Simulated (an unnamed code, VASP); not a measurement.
# C in VASP and in the unnamed code

Contents of INCAR:

```
PREC = Accurate ; ENCUT = 520
EDIFF = 1E-7 ; ISMEAR = 0
SIGMA = 0.03 ; LREAL = F
LASPH = T ; NELM = 100
ALGO = Normal ; ISIF = 2
LWAVE = F ; LCHARG = T
GGA = PE ; IVDW = 12
LELF = T ; LVHAR = T
NBANDS = 11
```

File KPOINTS:

```
regular mesh
0
Gamma
  18 18 18
```

File POSCAR:

```
C
1.0
    0.0000000000      2.3089042213      3.0645216117
    1.1118355189      0.0000000000      3.0645216117
    1.1118355189      2.3089042213      0.0000000000
C
2
Direct
    0.1666966007      0.8333033993      0.1666966007
    0.8333033993      0.1666966007      0.8333033993
```

Input for the unnamed code:

```yaml
crystal:
  lattice:
    - [0.0, 2.3089042213, 3.0645216117]
    - [1.1118355189, 0.0, 3.0645216117]
    - [1.1118355189, 2.3089042213, 0.0]
  atoms:
    - { symbol: C, position: [0.1666966007, 0.8333033993, 0.1666966007] }
    - { symbol: C, position: [0.8333033993, 0.1666966007, 0.8333033993] }
basis:
  ecutwfc: 520.0
kpoints:
  mp_grid: { grid: [18, 18, 18] }
hamiltonian:
  xc: pbe
  pseudopotentials: { kind: paw, paw: { folder: soft_1 } }
  dispersion: d3bj
scf:
  occupations: { method: gaussian, width: 0.03 }
output:
  forces: true
  stress: true
  eigenvalues: true
```

Change from the starting cell: volume 7.867 Å^3 an atom, stretch along b over the lengths across it, relative to the relaxed cell 1.1996.

Alike in both runs: task single point; functional PBE; dispersion D3(BJ); k mesh 18 × 18 × 18; occupations gaussian, width 0.03 eV; no spin polarisation.

```csv
,VASP,unnamed code
version,VASP 6.6.1,unnamed code
potentials or method,"VASP PAW PBE potentials, release 64 (C)","scalar-relativistic, plane waves, PAW"
plane-wave cutoff (eV),520,520
valence electrons in the cell,8,8
```

|  | VASP | unnamed code | unnamed code less VASP |
| --- | --- | --- | --- |
| gap on the k mesh at the Fermi level (eV) | 0.08 | 0.08 | +0.001 |
| least direct gap on the mesh (eV) | 0.10 | 0.10 | +0.007 |
| pressure (GPa) | 25.1 | 24.6 | -0.51 |
| traceless stress, the component that is largest in VASP (GPa) | 106.80 | 106.20 | -0.591 |
| rms of the force components (eV/Å) | 0.932 | 0.909 | -0.0234 |

Atom by atom the forces differ by 0.023 eV/Å (rms over components).

Run times:

|  | VASP | unnamed code |
| --- | --- | --- |
| wall time | not given | 3.8 s |
| run on | 1 core | 1 thread |
| processor | AMD EPYC 7R13 (Zen 3) | AMD EPYC 9R45 (Zen 5) |
| launch command | `mpirun -np 1 vasp_std > vasp.out` | `dft run input.yaml --threads 1 --pin off --max-ram 2048MiB --backend cpu --events-out ev --progress --plain --runs-dir out` |

Each time is that of a single run on a shared host, so it is rough. A time includes anything else that the run computed. The unnamed code was a development build.
